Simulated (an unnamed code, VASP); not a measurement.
**One calculation of Ti, two programs**

```
Ti
1.0
     1.84567   -4.82716    0.00000
     1.84567    4.82716    0.00000
     0.00000    0.00000    3.99354
Ti
4
Direct
  0.14927 0.85073 0.00001
  0.64927 0.35073 0.49999
  0.85073 0.14927 0.99999
  0.35073 0.64927 0.50001
```

Alike in both runs: functional PBEsol; k mesh 4 × 4 × 4; occupations gaussian, width 0.1 eV; no spin polarisation.

The unnamed code relaxed the structure, and its values are those at the end. VASP's run is a single point on that final structure, the one shown.

|  | VASP | unnamed code |
| --- | --- | --- |
| version | VASP 6.6.1 | unnamed code |
| potentials or method | VASP PAW PBE potentials, release 64 (Ti_sv) | scalar-relativistic, plane waves, PAW |
| plane-wave cutoff (eV) | 550 | 420 |
| valence electrons in the cell | 48 | 48 |

The unnamed code gave:

- gap on the k mesh at the Fermi level (eV): none
- pressure (GPa): 0.2
- rms of the force components (eV/Å): 0.013

Task: Estimate VASP's values.

Result: gap on the k mesh at the Fermi level (eV): none; pressure (GPa): 0.0; rms of the force components (eV/Å): 0.005.

VASP's potentials were made for PBE, not for PBEsol. A gap of «none» marks a metal or a gap that the smearing closes.

The k mesh is coarse, so the values compare programs but aren't converged.
